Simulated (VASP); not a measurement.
ZrPbO3, 5 atoms in the cell. It takes space group Pm-3m (No. 221, cubic). The conventional cell has a = 4.150 Å, b = 4.150 Å, c = 4.150 Å, α = 90.00°, β = 90.00°, γ = 90.00°. Within 3.9 Å of Pb (site symmetry m-3m) lie 12 O at 2.93 Å and 8 Zr at 3.59 Å. Zr (site symmetry m-3m) has 6 O at 2.08 Å within 2.7 Å. O (site symmetry 4/mmm) has 2 Zr at 2.08 Å within 2.7 Å. 

```yaml
Program: VASP 6.6.1
Task: single point
Functional: LDA
Potentials_or_basis: VASP PAW LDA potentials, release 64 (Pb_d, Zr_sv, O)
Cutoff: 600 eV
k_mesh: 4 × 4 × 4
Occupations: gaussian, width 0.1 eV
Spin: no spin polarisation
Dipole_correction: no
Further_INCAR_settings: ALGO = Normal; EDIFF = 1e-06; NBANDS = 30
```

Potentials or basis: VASP PAW LDA potentials, release 64 (Pb_d, Zr_sv, O).

Launch:

```console
$ cat potpaw_LDA.64/Pb_d/POTCAR potpaw_LDA.64/Zr_sv/POTCAR potpaw_LDA.64/O/POTCAR > POTCAR
$ mpirun -np 1 vasp_std > vasp.out
```

Hardware: 1 thread of Intel(R) Xeon(R) Processor (Emerald Rapids), with other jobs on the host.

How long does it take, and how much memory?

Wall time 24 s on 1 thread of Intel(R) Xeon(R) Processor (Emerald Rapids), with other jobs on the host, peak memory 0.18 GiB. Counts: scf iterations 14, k points 10.
